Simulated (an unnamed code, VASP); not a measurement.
Two plane-wave programs on ScAsS

File INCAR:

```
PREC     = Accurate       # precision mode
ENCUT    = 600            # plane-wave cutoff, eV
EDIFF    = 1E-6           # SCF threshold, eV
ISMEAR   = 0              # smearing method
SIGMA    = 0.1            # smearing width, eV
LREAL    = F              # projectors in reciprocal space
LASPH    = T              # aspherical terms in the spheres
NELM     = 60             # most SCF steps
ALGO     = Normal         # electronic algorithm
ISIF     = 3              # what is computed and relaxed
LWAVE    = F              # write WAVECAR
LCHARG   = F              # write CHGCAR
GGA      = PE             # functional
IBRION   = 2              # ionic algorithm
NSW      = 90             # ionic steps
EDIFFG   = -0.04          # ionic threshold
```

The input KPOINTS:

```
regular mesh
0
Gamma
  6 4 2
```

The input POSCAR:

```
ScAsS
1.0
    3.6935278948      0.0000000000      0.0000000000
   -0.0377771573      4.0747935538      0.0000000000
   -1.1589885822     -0.0775324585      8.5830807093
Sc As S
2 2 2
Direct
    0.1694582280      0.3971230235      0.0208599712
    0.3254888786      0.6100210897      0.4686546833
    0.6482262203      0.8868224579      0.9981233500
    0.8800924245      0.1196999465      0.5332945743
    0.2318223350      0.3810643867      0.7385370658
    0.7449119137      0.6052690956      0.2405303556
```

Input for the unnamed code:

```yaml
crystal:
  lattice:
    - [3.6935278948, 0.0, 0.0]
    - [-0.0377771573, 4.0747935538, 0.0]
    - [-1.1589885822, -0.0775324585, 8.5830807093]
  atoms:
    - { symbol: Sc, position: [0.169458228, 0.3971230235, 0.0208599712] }
    - { symbol: Sc, position: [0.3254888786, 0.6100210897, 0.4686546833] }
    - { symbol: As, position: [0.6482262203, 0.8868224579, 0.99812335] }
    - { symbol: As, position: [0.8800924245, 0.1196999465, 0.5332945743] }
    - { symbol: S, position: [0.231822335, 0.3810643867, 0.7385370658] }
    - { symbol: S, position: [0.7449119137, 0.6052690956, 0.2405303556] }
basis:
  ecutwfc: 420
kpoints:
  mp_grid: { grid: [6, 4, 2] }
hamiltonian:
  xc: pbe
scf:
  occupations: { method: gaussian, width: 0.1 }
  lower_state_search: "off"
output:
  forces: true
  stress: true
  eigenvalues: true
relax:
  adjacent_minimum: "off"
  f_tol: 0.04
  max_steps: 70
  cell: { stress_tol: 0.4 }
```

Change from the starting cell: the structure that the rattled cell fell into.

Alike in both runs: task relaxation of cell and atoms; functional PBE; k mesh 6 × 4 × 2; occupations gaussian, width 0.1 eV; no spin polarisation.

|  | VASP | unnamed code |
| --- | --- | --- |
| version | VASP 6.6.1 | unnamed code |
| potentials or method | VASP PAW PBE potentials, release 64 (Sc_sv, As, S), cutoff 600 eV | scalar-relativistic, plane waves, PAW |
| valence electrons in the cell | 44 | 64 |

|  | VASP | unnamed code | unnamed code less VASP |
| --- | --- | --- | --- |
| gap on the k mesh at the Fermi level, each at its own relaxed structure (eV) | 0.25 | 0.25 | -0.005 |
| relaxed volume (Å³/atom) | 21.12 | 21.05 | -0.066 |
| relaxed length of the cell vector where the two differ most in proportion (Å) | 8.914 | 8.898 | -0.0166 |

VASP's potentials hold 44 valence electrons a cell and the unnamed code's 64, so a difference there can come from the potentials and not from the codes.

Run times:

- unnamed code: 275 s of wall time on 1 thread of an Intel Xeon at 2.5 GHz (Skylake/Cascade Lake), started by `dft run input.yaml --threads 1 --pin off --max-ram 2560MiB --backend cpu --events-out ev --progress --plain --runs-dir out`.

Each run was timed once on a shared host, so it is rough. The unnamed code's time covers its whole relaxation, of 11 steps. The unnamed code was a development build.
